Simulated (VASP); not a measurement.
# GaAs (I-4m2) in VASP: further runs, part 2 of 2

VASP 6.6.1.

## Step 3: Electric field gradients, LDA

Contents of INCAR:

```
PREC     = Accurate       # precision mode
ENCUT    = 400            # plane-wave cutoff, eV
EDIFF    = 1E-8           # SCF threshold, eV
ISMEAR   = 0              # smearing method
SIGMA    = 0.01           # smearing width, eV
LREAL    = F              # projectors in reciprocal space
LASPH    = T              # aspherical terms in the spheres
NELM     = 120            # most SCF steps
ALGO     = Normal         # electronic algorithm
ISIF     = 2              # what is computed and relaxed
LWAVE    = F              # write WAVECAR
LCHARG   = F              # write CHGCAR
GGA      = CA             # functional
LEFG     = T            
NBANDS   = 16             # bands
GGA_COMPAT= F
```

Contents of KPOINTS:

```
regular mesh
0
Gamma
  12 12 12
```

Contents of POSCAR:

```
GaAs
1.0
    0.0000000000      2.8335662500      2.8123675000
    2.8335662500      0.0000000000      2.8123675000
    2.8335662500      2.8335662500      0.0000000000
Ga As
1 1
Direct
    0.0000000000      0.0000000000      0.0000000000
    0.2500000000      0.2500000000      0.2500000000
```

Potentials or basis: VASP PAW LDA potentials, release 64 (Ga_d, As).

Run with:

```sh
$ cat potpaw_LDA.64/Ga_d/POTCAR potpaw_LDA.64/As/POTCAR > POTCAR
$ mpirun -np 1 vasp_std > vasp.out
```

OUTCAR:

```text
PREC = Accurate
   ENCUT = 400
   EDIFF = 1E-8
   ISMEAR = 0
   LREAL = F
   LASPH = T
   NELM = 120
   ISIF = 2
   GGA = CA

 ion  position               nearest neighbor table
   1  0.000  0.000  0.000-   2 2.45   2 2.45   2 2.45   2 2.45
   2  0.250  0.250  0.250-   1 2.45   1 2.45   1 2.45   1 2.45

  LATTYP: Found a body centered tetragonal cell.
 ALAT       =     4.0072678206
 C/A-ratio  =     1.4036334110

  Lattice vectors:

 A1 = (   0.0000000000,  -2.8335662500,  -2.8123675000)
 A2 = (   0.0000000000,   2.8335662500,  -2.8123675000)
 A3 = (   2.8335662500,   0.0000000000,   2.8123675000)

Analysis of symmetry for initial positions (statically):
=====================================================================
 Subroutine PRICEL returns:
 Original cell was already a primitive cell.

 Routine SETGRP: Setting up the symmetry group for a
 body centered tetragonal supercell.

 Subroutine GETGRP returns: Found  8 space group operations
 (whereof  8 operations were pure point group operations)
 out of a pool of 16 trial point group operations.

The static configuration has the point symmetry D_2d.

Analysis of symmetry for dynamics (positions and initial velocities):
=====================================================================
 Subroutine PRICEL returns:
 Original cell was already a primitive cell.

 Routine SETGRP: Setting up the symmetry group for a
 body centered tetragonal supercell.

 Subroutine GETGRP returns: Found  8 space group operations
 (whereof  8 operations were pure point group operations)
 out of a pool of 16 trial point group operations.

The dynamic configuration has the point symmetry D_2d.

[... 159 lines left out ...]
      4     -11.0450      2.00000
      5     -11.0439      2.00000
      6      -8.9637      2.00000
[... 433 lines left out ...]
      3     -11.0966      2.00000
      4     -11.0459      2.00000
      5     -11.0405      2.00000
      6      -7.0098      2.00000
[... 8 lines left out ...]
     15      14.1501      0.00000
     16      14.8202      0.00000

 [... further k-points ...]

------------------------ aborting loop because EDIFF is reached ----------------------------------------

  FORCE on cell =-STRESS in cart. coord.  units (eV):
  Direction    XX          YY          ZZ          XY          YZ          ZX
  --------------------------------------------------------------------------------------
  -------------------------------------------------------------------------------------
  Total       -0.5407812     -0.5407812     -0.4093629      0.0000000      0.0000000      0.0000000
  in kB      -19.1850676    -19.1850676    -14.5227949      0.0000000      0.0000000      0.0000000
  external PRESSURE =     -17.6309767 kB  Pullay stress =       0.0000000 kB

 VOLUME and BASIS-vectors are now :
 -----------------------------------------------------------------------------
  energy-cutoff  :      400.00
  volume of cell :       45.16
      direct lattice vectors                 reciprocal lattice vectors
     0.000000000  2.833566250  2.812367500    -0.176456083  0.176456083  0.177786153
     2.833566250  0.000000000  2.812367500     0.176456083 -0.176456083  0.177786153
     2.833566250  2.833566250  0.000000000     0.176456083  0.176456083 -0.177786153

 POSITION                                       TOTAL-FORCE (eV/Angst)
 -----------------------------------------------------------------------------------
      0.00000      0.00000      0.00000        -0.000000     -0.000000     -0.000000
      1.41678      1.41678      1.40618         0.000000      0.000000      0.000000
 -----------------------------------------------------------------------------------
    total drift:                                0.000001      0.000001      0.000001

  FREE ENERGIE OF THE ION-ELECTRON SYSTEM (eV)
  ---------------------------------------------------
  free  energy   TOTEN  =        -9.6362200542 eV

  energy  without entropy=       -9.6362200542  energy(sigma->0) =       -9.63622005

 Electric field gradients (V/A^2)
---------------------------------------------------------------------
 ion       V_xx      V_yy      V_zz      V_xy      V_xz      V_yz
---------------------------------------------------------------------
   1      -0.619    -0.619     1.239     0.003     0.003     0.003
   2       0.883     0.883    -1.766    -0.000    -0.000    -0.000
---------------------------------------------------------------------

 Electric field gradients after diagonalization (V/A^2)
 (convention: |V_zz| > |V_xx| > |V_yy|)
----------------------------------------------------------------------
 ion       V_xx      V_yy      V_zz     asymmetry (V_yy - V_xx)/ V_zz
----------------------------------------------------------------------
   1      -0.622    -0.617     1.239       0.004
   2       0.883     0.883    -1.766       0.000
----------------------------------------------------------------------

           NMR quadrupolar parameters

 Cq : quadrupolar parameter    Cq=e*Q*V_zz/h
 eta: asymmetry parameters     (V_yy - V_xx)/ V_zz
 Q  : nuclear electric quadrupole moment in mb (millibarn)
----------------------------------------------------------------------
 ion       Cq(MHz)       eta       Q (mb)
----------------------------------------------------------------------
   1       0.003       0.004       1.000
   2      -0.004       0.000       1.000
----------------------------------------------------------------------
```

OSZICAR:

```text
N       E                     dE             d eps       ncg     rms          rms(c)
DAV:   1     0.748679587519E+02    0.74868E+02   -0.79402E+03  5360   0.134E+03
DAV:   2    -0.390060919192E+01   -0.78769E+02   -0.75487E+02  5896   0.279E+02
DAV:   3    -0.977556798850E+01   -0.58750E+01   -0.58581E+01  6400   0.624E+01
DAV:   4    -0.986010027701E+01   -0.84532E-01   -0.84523E-01  6400   0.833E+00
DAV:   5    -0.986124981944E+01   -0.11495E-02   -0.11495E-02  6592   0.869E-01    0.299E+00
DAV:   6    -0.967938659423E+01    0.18186E+00   -0.21617E-01  8032   0.801E+00    0.175E+00
DAV:   7    -0.963948276613E+01    0.39904E-01   -0.60858E-02  7536   0.179E+00    0.522E-01
DAV:   8    -0.963623349908E+01    0.32493E-02   -0.86885E-03  6352   0.101E+00    0.102E-01
DAV:   9    -0.963620895146E+01    0.24548E-04   -0.67056E-04  6544   0.321E-01    0.418E-02
DAV:  10    -0.963621521428E+01   -0.62628E-05   -0.38891E-05  7840   0.624E-02    0.220E-02
DAV:  11    -0.963622017719E+01   -0.49629E-05   -0.67045E-06  6168   0.393E-02    0.246E-03
DAV:  12    -0.963622005222E+01    0.12497E-06   -0.49643E-07  7352   0.975E-03    0.193E-03
DAV:  13    -0.963622005418E+01   -0.19609E-08   -0.75444E-08  6920   0.204E-03
   1 F= -.96362201E+01 E0= -.96362201E+01  d E =-.270864E-41
```

stdout:

```text
POSCAR found type information on POSCAR GaAs
 POSCAR found :  2 types and       2 ions
 scaLAPACK will be used
 LDA part: xc-table for (Slater(with rela. corr.)+CA(PZ))
 , standard interpolation
 POSCAR, INCAR and KPOINTS ok, starting setup
 FFT: planning ... GRIDC
 FFT: planning ... GRID_SOFT
 FFT: planning ... GRID
 WAVECAR not read
 entering main loop
ion   1

ion   2
```

It took 61 s on 1 thread of Intel Xeon 8481C, shared host; peak memory 0.2 GiB.

What came out:

* Free energy: -9.6362 eV
* Pressure: -1.8 GPa
* Band gap on the k mesh: 0.31 eV
* Largest electric field gradient by atom: Ga +1.2; As -1.8 V/Å²

Stress tensor (GPa, compression positive):
```
-1.92  0.00  0.00
 0.00 -1.92  0.00
 0.00  0.00 -1.45
```

Levels at points of the mesh, in eV from the valence-band top:
| k point | band 5 | band 6 | band 7 | band 8 | band 9 | band 10 | band 11 | band 12 | band 13 | band 14 |
| --- | --- | --- | --- | --- | --- | --- | --- | --- | --- | --- |
| (0.00, 0.00, 0.00) | -14.88 | -12.80 | -0.04 | -0.04 | 0.00 | 0.31 | 3.63 | 3.65 | 3.65 | 7.32 |
| (0.50, 0.00, 0.00) | -14.87 | -11.03 | -6.72 | -1.21 | -1.14 | 0.84 | 4.53 | 4.58 | 7.54 | 10.18 |
| (0.50, 0.50, 0.00) | -14.86 | -10.27 | -6.87 | -2.75 | -2.75 | 1.29 | 1.48 | 10.02 | 10.02 | 10.80 |
| (0.50, 0.00, 0.50) | -14.86 | -10.30 | -6.92 | -2.70 | -2.70 | 1.33 | 1.55 | 9.99 | 10.04 | 10.74 |

Electric field gradients, principal values (V/Å²):
```
atom   least  middle  greatest (by size)
1 Ga  -0.617  -0.622               1.239
2 As   0.883   0.883              -1.766
```

Caveat: semilocal functionals underestimate gaps, and a narrow one can read as zero; without QUAD_EFG the Cq values of the log hold for a quadrupole moment of 1 mb, not for the nuclei.

## Step 4: Electric field gradients, LDA

Contents of INCAR:

```
PREC = Accurate
ENCUT = 400
EDIFF = 1E-8
ISMEAR = 0
SIGMA = 0.01
LREAL = False
LASPH = True
NELM = 120
ALGO = Normal
ISIF = 2
LWAVE = False
LCHARG = False
GGA = CA
LEFG = True
NBANDS = 16
GGA_COMPAT = False
```

KPOINTS is that of step 3.

Contents of POSCAR:

```
GaAs
1.0
    0.0000000000      2.8123675000      2.8547650000
    2.8123675000      0.0000000000      2.8547650000
    2.8123675000      2.8123675000      0.0000000000
Ga As
1 1
Direct
    0.0000000000      0.0000000000      0.0000000000
    0.2500000000      0.2500000000      0.2500000000
```

Potentials or basis: VASP PAW LDA potentials, release 64 (Ga_d, As).

Run with:

```sh
$ cat potpaw_LDA.64/Ga_d/POTCAR potpaw_LDA.64/As/POTCAR > POTCAR
$ mpirun -np 1 vasp_std > vasp.out
```

OUTCAR:

```text
PREC = Accurate
   ENCUT = 400
   EDIFF = 1E-8
   ISMEAR = 0
   LREAL = False
   LASPH = True
   NELM = 120
   ISIF = 2
   GGA = CA

 ion  position               nearest neighbor table
   1  0.000  0.000  0.000-   2 2.45   2 2.45   2 2.45   2 2.45
   2  0.250  0.250  0.250-   1 2.45   1 2.45   1 2.45   1 2.45

  LATTYP: Found a body centered tetragonal cell.
 ALAT       =     3.9772882609
 C/A-ratio  =     1.4355333648

  Lattice vectors:

 A1 = (  -2.8123675000,   0.0000000000,   2.8547650000)
[... 670 lines left out ...]
  ---------------------------------------------------
  free  energy   TOTEN  =        -9.6352273193 eV

  energy  without entropy=       -9.6352273193  energy(sigma->0) =       -9.63522732

 Electric field gradients (V/A^2)
---------------------------------------------------------------------
 ion       V_xx      V_yy      V_zz      V_xy      V_xz      V_yz
---------------------------------------------------------------------
   1       1.207     1.207    -2.413     0.004     0.003     0.003
   2      -1.831    -1.831     3.662    -0.000    -0.000    -0.000
---------------------------------------------------------------------

 Electric field gradients after diagonalization (V/A^2)
 (convention: |V_zz| > |V_xx| > |V_yy|)
----------------------------------------------------------------------
 ion       V_xx      V_yy      V_zz     asymmetry (V_yy - V_xx)/ V_zz
----------------------------------------------------------------------
   1       1.211     1.202    -2.413       0.004
   2      -1.831    -1.831     3.662       0.000
----------------------------------------------------------------------

           NMR quadrupolar parameters

 Cq : quadrupolar parameter    Cq=e*Q*V_zz/h
 eta: asymmetry parameters     (V_yy - V_xx)/ V_zz
 Q  : nuclear electric quadrupole moment in mb (millibarn)
----------------------------------------------------------------------
 ion       Cq(MHz)       eta       Q (mb)
----------------------------------------------------------------------
   1      -0.006       0.004       1.000
   2       0.009       0.000       1.000
----------------------------------------------------------------------
```

OSZICAR:

```text
N       E                     dE             d eps       ncg     rms          rms(c)
DAV:   1     0.745632461010E+02    0.74563E+02   -0.79284E+03  5352   0.134E+03
DAV:   2    -0.396072599215E+01   -0.78524E+02   -0.75009E+02  6048   0.276E+02
DAV:   3    -0.977289504839E+01   -0.58122E+01   -0.57976E+01  6304   0.619E+01
DAV:   4    -0.985903419193E+01   -0.86139E-01   -0.86131E-01  6568   0.840E+00
DAV:   5    -0.986029111798E+01   -0.12569E-02   -0.12569E-02  6440   0.902E-01    0.299E+00
DAV:   6    -0.967839337510E+01    0.18190E+00   -0.21634E-01  8096   0.801E+00    0.175E+00
DAV:   7    -0.963848620398E+01    0.39907E-01   -0.60859E-02  7472   0.179E+00    0.522E-01
DAV:   8    -0.963524090625E+01    0.32453E-02   -0.86985E-03  6336   0.101E+00    0.102E-01
DAV:   9    -0.963521629562E+01    0.24611E-04   -0.67117E-04  6624   0.319E-01    0.417E-02
DAV:  10    -0.963522248075E+01   -0.61851E-05   -0.38899E-05  7816   0.628E-02    0.219E-02
DAV:  11    -0.963522744361E+01   -0.49629E-05   -0.67005E-06  6304   0.392E-02    0.247E-03
DAV:  12    -0.963522731724E+01    0.12637E-06   -0.49739E-07  7240   0.975E-03    0.192E-03
DAV:  13    -0.963522731933E+01   -0.20873E-08   -0.75840E-08  7008   0.204E-03
   1 F= -.96352273E+01 E0= -.96352273E+01  d E =-.167680E-39
```

Wall time 60 s (1 thread of Intel Xeon 8481C, shared host); peak memory 0.21 GiB.

What came out:

| Item | Value |
| --- | --- |
| Free energy | -9.6352 eV |
| Pressure | -1.8 GPa |
| Band gap on the k mesh | 0.30 eV |
| Largest electric field gradient by atom | Ga -2.4; As +3.7 V/Å² |

Stress tensor (GPa, compression positive):
```
-1.44  0.00  0.00
 0.00 -1.44  0.00
 0.00  0.00 -2.41
```

Levels at points of the mesh, in eV from the valence-band top:
| k point | band 6 | band 7 | band 8 | band 9 | band 10 | band 11 | band 12 | band 13 |
| --- | --- | --- | --- | --- | --- | --- | --- | --- |
| (0.00, 0.00, 0.00) | -12.80 | -0.09 | 0.00 | 0.00 | 0.30 | 3.63 | 3.63 | 3.67 |
| (0.50, 0.00, 0.00) | -11.03 | -6.72 | -1.24 | -1.11 | 0.83 | 4.51 | 4.61 | 7.54 |
| (0.50, 0.50, 0.00) | -10.33 | -6.96 | -2.65 | -2.65 | 1.38 | 1.62 | 10.01 | 10.01 |
| (0.50, 0.00, 0.50) | -10.27 | -6.87 | -2.76 | -2.75 | 1.28 | 1.48 | 9.96 | 10.06 |

Electric field gradients, principal values (V/Å²):
```tsv
atom	least	middle	greatest (by size)
1 Ga	1.202	1.211	-2.413
2 As	-1.831	-1.831	3.662
```

Caveat: semilocal functionals underestimate gaps, and a narrow one can read as zero; without QUAD_EFG the Cq values of the log hold for a quadrupole moment of 1 mb, not for the nuclei.

## Step 5: The runs side by side

```tsv
cell	gap on the mesh (eV)	pressure (GPa)
a = 4.002, b = 4.002, c = 3.987 Å, angles 60.1, 60.1, 59.8°, 2 atoms	0.32	-1.8
a = 3.992, b = 3.992, c = 4.007 Å, angles 59.9, 59.9, 60.2°, 2 atoms	0.31	-1.8
a = 4.007, b = 4.007, c = 3.977 Å, angles 60.2, 60.2, 59.5°, 2 atoms	0.30	-1.8
```

Alike in all rows: task electric field gradients; level LDA; potentials or basis VASP PAW LDA potentials, release 64 (Ga_d, As); no spin polarisation; k mesh 12 × 12 × 12; cutoff (eV) 400; smearing gaussian 0.01 eV.

Caveats: semilocal functionals underestimate gaps, and a narrow one can read as zero.

Absolute energies hang on the potentials; compare differences alone.
